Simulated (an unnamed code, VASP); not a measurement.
One calculation of AlCu, two programs

```xyz
2
Lattice="0.0000 2.3186 2.3186 2.3186 0.0000 2.3186 2.3186 2.3186 0.0000" Properties=species:S:1:pos:R:3 pbc="T T T"
Cu    0.0000    0.0000    0.0000
Al    2.3186    2.3186    2.3186
```

Change from the starting cell: volume scaled by 0.8, PAW files.

Alike in both runs: task single point; functional r2SCAN; k mesh 13 × 13 × 13; occupations fermi-dirac, width 0.08 eV; no spin polarisation.

|  | VASP | unnamed code |
| --- | --- | --- |
| version | VASP 6.6.1 | unnamed code |
| potentials or method | VASP PAW PBE potentials, release 64 (Cu, Al) | PAW with the unnamed code's default frozen-core files, scalar-relativistic |
| plane-wave cutoff (eV) | 520 | 500 |
| valence electrons in the cell | 14 | 22 |

|  | VASP | unnamed code | unnamed code less VASP |
| --- | --- | --- | --- |
| pressure (GPa) | 31.9 | 32.2 | +0.32 |

VASP's potentials were made for PBE, not for r2SCAN. Both programs put the cell under a high pressure, so it lies far from rest at this level. VASP's potentials hold 14 valence electrons a cell and the unnamed code's 22, so a difference there can come from the potentials and not from the codes.

How long it took:

- unnamed code: 4.6 s of wall time on 1 thread of an Arm Neoverse V2, started by `dft run input.yaml --threads 1 --pin off --max-ram 2048MiB --backend cpu --events-out ev --progress --plain --runs-dir out`.

Each time is that of a single run on a host shared with other jobs, which can slow it. A run may also have computed things that aren't shown. The unnamed code was a development build. These times show the scale of the cost.
